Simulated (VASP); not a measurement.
F, 1 atom in the cell. Symmetry: P6/mmm, No. 191, hexagonal system. Conventional cell: a = 2.058 Å, b = 2.058 Å, c = 1.934 Å, α = 90.00°, β = 90.00°, γ = 120.00°. Within 2.6 Å of F (site symmetry 6/mmm) lie 8 F at 1.93 to 2.06 Å. 

| Quantity | Value |
| --- | --- |
| Program | VASP 6.6.1 |
| Task | relaxation of cell and atoms |
| Functional | PBE |
| Potentials or basis | VASP PAW PBE potentials, release 64 (F) |
| Cutoff | 600 eV |
| k mesh | 20 × 20 × 18 |
| Occupations | fermi-dirac, width 0.08 eV |
| Spin | no spin polarisation |
| Target pressure | 53 GPa |
| Dipole correction | no |
| Further INCAR settings | ALGO = Normal; EDIFF = 1e-07; IBRION = 2; EDIFFG = -0.005; NSW = 60; ISIF = 3 |

Potentials or basis: VASP PAW PBE potentials, release 64 (F).

Command:

```sh
$ cat potpaw_PBE.64/F/POTCAR > POTCAR
$ mpirun -np 1 vasp_std > vasp.out
```

Hardware: 1 thread of Intel(R) Xeon(R) Processor (Emerald Rapids) (shared host).

Problem. Estimate the wall time of this run.

Solution. Wall time 48 s on 1 thread of Intel(R) Xeon(R) Processor (Emerald Rapids) (shared host), peak memory 0.13 GiB. Counts: scf iterations 81, k points 440, ion steps 9.
